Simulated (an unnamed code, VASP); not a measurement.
One calculation of Al3Ru2, two programs

The input INCAR:

```
SYSTEM = Al3Ru2
ALGO = Fast
EDIFF = 1E-7
ENCUT = 520
GGA = PS
ISIF = 2
ISMEAR = 0
LASPH = .TRUE.
LCHARG = .FALSE.
LREAL = .FALSE.
LWAVE = .FALSE.
NBANDS = 48
NELM = 60
PREC = Accurate
SIGMA = 0.15
```

File KPOINTS:

```
k-points
0
G
  15 15 4
  0 0 0
```

POSCAR

```
Al3Ru2
1.0
   -3.0733627987      0.0000000000      0.0000000000
    0.0000000000     -3.0733627987      0.0000000000
    0.0000000000      0.0000000000     17.2516646833
Al Ru
6 4
Direct
    0.5000000000      0.5000000000      0.2893841395
    1.0000000000      1.0000000000      0.7024360085
    0.5000000000      0.5000000000      0.1293321423
    1.0000000000      1.0000000000      0.5423840114
    0.5000000000      0.5000000000      0.4494361366
    1.0000000000      1.0000000000      0.0363842675
    0.0000000000      0.0000000000      0.3766689495
    0.5000000000      0.5000000000      0.7897208185
    0.0000000000      0.0000000000      0.2020993294
    0.5000000000      0.5000000000      0.6151511985
```

Input for the unnamed code:

```yaml
crystal:
  lattice:
    - [-3.0733627987, 0.0, 0.0]
    - [0.0, -3.0733627987, 0.0]
    - [0.0, 0.0, 17.2516646833]
  atoms:
    - { symbol: Al, position: [0.5, 0.5, 0.2893841395] }
    - { symbol: Al, position: [1.0, 1.0, 0.7024360085] }
    - { symbol: Al, position: [0.5, 0.5, 0.1293321423] }
    - { symbol: Al, position: [1.0, 1.0, 0.5423840114] }
    - { symbol: Al, position: [0.5, 0.5, 0.4494361366] }
    - { symbol: Al, position: [1.0, 1.0, 0.0363842675] }
    - { symbol: Ru, position: [0.0, 0.0, 0.3766689495] }
    - { symbol: Ru, position: [0.5, 0.5, 0.7897208185] }
    - { symbol: Ru, position: [0.0, 0.0, 0.2020993294] }
    - { symbol: Ru, position: [0.5, 0.5, 0.6151511985] }
basis:
  ecutwfc: 420
kpoints:
  mp_grid: { grid: [15, 15, 4] }
hamiltonian:
  xc: pbesol
scf:
  occupations: { method: gaussian, width: 0.15 }
output:
  forces: true
  stress: true
  eigenvalues: true
```

Alike in both runs: task single point; functional PBEsol; k mesh 15 × 15 × 4; occupations gaussian, width 0.15 eV; no spin polarisation.

|  | VASP | unnamed code |
| --- | --- | --- |
| version | VASP 6.6.1 | unnamed code |
| potentials or method | VASP PAW PBE potentials, release 64 (Al, Ru_pv) | scalar-relativistic, plane waves, PAW |
| plane-wave cutoff (eV) | 520 | 420 |
| valence electrons in the cell | 74 | 82 |

|  | VASP | unnamed code | unnamed code less VASP |
| --- | --- | --- | --- |
| gap on the k mesh at the Fermi level (eV) | none | none | - |
| pressure (GPa) | -4.3 | -4.3 | -0.05 |
| traceless stress, the component that is largest in VASP (GPa) | 1.82 | 1.83 | +0.007 |
| rms of the force components (eV/Å) | 0.260 | 0.260 | +0.0002 |

VASP's potentials were made for PBE, not for PBEsol. Atom by atom the forces differ by 0.004 eV/Å (rms over components). A gap of «none» marks a metal or a gap that the smearing closes. The functional is the same, so the differences come from potentials, cutoffs and numerics. VASP's potentials hold 74 valence electrons a cell and the unnamed code's 82, so a difference there can come from the potentials and not from the codes.

How long it took:

|  | unnamed code | VASP |
| --- | --- | --- |
| wall time | 36 s | not given |
| run on | 2 threads | 1 core |
| processor | Intel Xeon Platinum 8259CL (Skylake/Cascade Lake) | Intel Xeon 8259CL |
| launch command | `dft run input.yaml --threads 2 --pin off --max-ram 5120MiB --backend cpu --events-out ev --progress --plain --runs-dir out` | `mpirun -np 1 vasp_std > vasp.out` |

Each time is that of a single run on a shared host, so it is rough. A time includes anything else that the run computed. The unnamed code was a development build. These times show the scale of the cost.
